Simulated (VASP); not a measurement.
Write the native input for VASP 6.6.1 that does the following.

| Item | Value |
| --- | --- |
| Task | single point |
| Functional | PBE |
| Dispersion | D3(BJ) |
| Potentials or basis | VASP PAW PBE potentials, release 64 (Sn_d, O) |
| Cutoff | 520 eV |
| k mesh | 9 × 9 × 1 |
| Occupations | gaussian, width 0.02 eV |
| Spin | no spin polarisation |
| Dipole correction | yes |
| Further INCAR settings | ALGO = Normal; EDIFF = 1e-06; NBANDS = 20; NELMDL = -8 |

The structure of SnO2 lies in POSCAR:

```
SnO2
1.0
    3.0440000000      0.0000000000      0.0000000000
   -1.5220000000      2.6361813291      0.0000000000
    0.0000000000      0.0000000000     32.0000000000
Sn O
1 2
Direct
    0.0000000000      0.0000000000      0.5000000000
    0.3333333333      0.6666666667      0.5350312500
    0.6666666667      0.3333333333      0.4649687500
```

One way to write it, as run:

INCAR

```
SYSTEM = SnO2
PREC = Accurate ; ENCUT = 520
EDIFF = 1E-6 ; ISMEAR = 0
SIGMA = 0.02 ; LREAL = .False.
LASPH = .True. ; NELM = 120
ALGO = Normal ; ISIF = 2
LWAVE = .False. ; LCHARG = .False.
LDIPOL = .True. ; IDIPOL = 3
DIPOL = 0.5 0.5 0.500 ; GGA = PE
IVDW = 12 ; NBANDS = 20
GGA_COMPAT = .False. ; NELMDL = -8
```

KPOINTS

```
Automatic mesh
0
Gamma
  9 9 1
  0 0 0
```

Potentials or basis: VASP PAW PBE potentials, release 64 (Sn_d, O).

Launch:

```sh
$ cat potpaw_PBE.64/Sn_d/POTCAR potpaw_PBE.64/O/POTCAR > POTCAR
$ mpirun -np 1 vasp_std > vasp.out
```

It gave:

```
Largest force              : 0.319 eV/Å
Band gap on the k mesh     : 3.45 eV (least direct gap 3.63 eV)
Dispersion energy per atom : -0.130 eV
```

Caveat: spin-orbit coupling is left out, which moves the levels of the heavy elements.

It took 2.3 min on 1 thread of Intel Xeon 8481C, on a shared host, peak memory 0.39 GiB.
